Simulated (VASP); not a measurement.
Set up this calculation in VASP 6.6.1, as the native input.

* Task: electric field gradients
* Functional: PBE
* Potentials or basis: VASP PAW PBE potentials, release 64 (Sr_sv, O)
* Cutoff: 520 eV
* k mesh: 13 × 13 × 13
* Occupations: fermi-dirac, width 0.03 eV
* Spin: no spin polarisation
* Dipole correction: no
* Further INCAR settings: ALGO = Normal; EDIFF = 1e-08; NBANDS = 15

The structure of SrO (rocksalt type) lies in POSCAR:

```
SrO
1.0
    0.0000000000      2.5974064114      2.5974064114
    2.5974064114      0.0000000000      2.5974064114
    2.5974064114      2.5974064114      0.0000000000
Sr O
1 1
Direct
    0.0000000000      0.0000000000      0.0000000000
    0.5153999774      0.5153999774      0.4846000226
```

This cell differs from its parent crystal: atom 2 (O) moved by [0.0, 0.0, 0.08] A.

The input as run:

INCAR

```
SYSTEM = SrO
PREC = Accurate ; ENCUT = 520
EDIFF = 1E-8 ; ISMEAR = -1
SIGMA = 0.03 ; LREAL = .FALSE.
LASPH = .TRUE. ; NELM = 60
ALGO = Normal ; ISIF = 2
LWAVE = .FALSE. ; LCHARG = .FALSE.
GGA = PE ; LEFG = .TRUE.
NBANDS = 15
```

KPOINTS

```
regular mesh
0
G
  13 13 13
  0 0 0
```

Potentials or basis: VASP PAW PBE potentials, release 64 (Sr_sv, O).

Launch:

```console
$ cat potpaw_PBE.64/Sr_sv/POTCAR potpaw_PBE.64/O/POTCAR > POTCAR
$ mpirun -np 1 vasp_std > vasp.out
```

Results of the run:

```
Pressure                                : 0.7 GPa
Largest force                           : 0.161 eV/Å
Band gap on the k mesh                  : 3.32 eV (least direct gap 3.42 eV)
Largest electric field gradient by atom : Sr -2.1; O -1.1 V/Å²
```

Caveat: the cell differs from its parent crystal (atom 2 (O) moved by [0.0, 0.0, 0.08] A); without QUAD_EFG the Cq values of the log hold for a quadrupole moment of 1 mb, not for the nuclei; an odd mesh through Γ misses points on the zone boundary, where band edges can lie.

Run time: 59 s on 1 thread of Intel(R) Xeon(R) 6975P-C (Granite Rapids), with other jobs on the host, peak memory 0.23 GiB.
